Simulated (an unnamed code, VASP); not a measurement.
**Two plane-wave programs on In2BiSb**

```
Sb In Bi
1.0
     4.71290    0.00000    0.00000
     0.00000    4.71290    0.00000
     0.00000    0.00000    6.64201
Sb In Bi
1 2 1
Cartesian
  0.0000 0.0000 0.0000
  0.0000 2.3565 5.0254
  2.3565 0.0000 1.6166
  2.3565 2.3565 3.3210
```

Alike in both runs: task single point; functional HSE06; k mesh 4 × 4 × 2; occupations fermi-dirac, width 0.02 eV; no spin polarisation.

|  | VASP | unnamed code |
| --- | --- | --- |
| version | VASP 6.6.1 | unnamed code |
| potentials or method | VASP PAW PBE potentials, release 64 (Sb, In_d, Bi_d) | plane waves, PAW |
| plane-wave cutoff (eV) | 400 | 420 |
| valence electrons in the cell | 46 | 56 |

|  | VASP | unnamed code | unnamed code less VASP |
| --- | --- | --- | --- |
| pressure (GPa) | -0.1 | 0.1 | +0.23 |
| rms of the force components (eV/Å) | 0.015 | 0.005 | -0.0100 |

VASP's potentials hold 46 valence electrons a cell and the unnamed code's 56, so a difference there can come from the potentials and not from the codes. The unnamed code's warnings: filled band counts differ across k points, stress exchange threshold loose, stress scf threshold loose.

The k mesh is coarse, so the values compare programs but aren't converged. Neither program's run includes spin-orbit coupling.

Run times:

|  | VASP | unnamed code |
| --- | --- | --- |
| wall time | not given | 57 s |
| run on | 1 core | 4 threads |
| processor | Intel Xeon 6975P-C (Granite Rapids) | Arm Neoverse N1 |
| launch command | `mpirun -np 1 vasp_std > vasp.out` | `dft run input.yaml --threads 4 --pin off --max-ram 3686MiB --backend cpu --events-out ev --progress --plain --runs-dir out` |

Each time is that of a single run on a shared host, so it is rough. A time includes anything else that the run computed. The unnamed code was a development build.
